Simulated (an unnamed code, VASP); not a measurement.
**BP: VASP beside the unnamed code**

```
CELL_PARAMETERS angstrom
-0.01171 2.24339 2.24339
2.24339 -0.01171 2.24339
2.24339 2.24339 -0.01171
ATOMIC_POSITIONS crystal
B 0.99974 0.99974 0.99974
P 0.25026 0.25026 0.25026
```

Change from the starting cell: strained cell.

Alike in both runs: functional PBEsol; k mesh 9 × 9 × 9; occupations gaussian, width 0.02 eV; no spin polarisation.

The unnamed code relaxed the structure, and its values are those at the end. VASP's run is a single point on that final structure, the one shown.

|  | VASP | unnamed code |
| --- | --- | --- |
| version | VASP 6.6.1 | unnamed code |
| potentials or method | VASP PAW PBE potentials, release 64 (B, P), cutoff 500 eV | scalar-relativistic, plane waves, PAW |
| valence electrons in the cell | 8 | 8 |

|  | VASP | unnamed code | unnamed code less VASP |
| --- | --- | --- | --- |
| gap on the k mesh at the Fermi level (eV) | 1.05 | 1.05 | +0.004 |
| least direct gap on the mesh (eV) | 3.30 | 3.31 | +0.006 |
| pressure (GPa) | 2.6 | 2.5 | -0.11 |

VASP's potentials were made for PBE, not for PBEsol, and the unnamed code warns of the same on its side. With one functional, cell and mesh, what is left measures potentials, basis and numerics. The unnamed code's warnings: stress scf threshold loose.

Cost of the runs:

- unnamed code: 2.7 s of wall time on 4 threads of an Arm Neoverse V1, started by `dft run input.yaml --threads 4 --pin off --max-ram 10240MiB --backend cpu --events-out ev --progress --plain --runs-dir out`.

Each time is that of a single run on a host shared with other jobs, which can slow it. The unnamed code's time covers its whole relaxation, of 4 steps. The unnamed code was a development build.
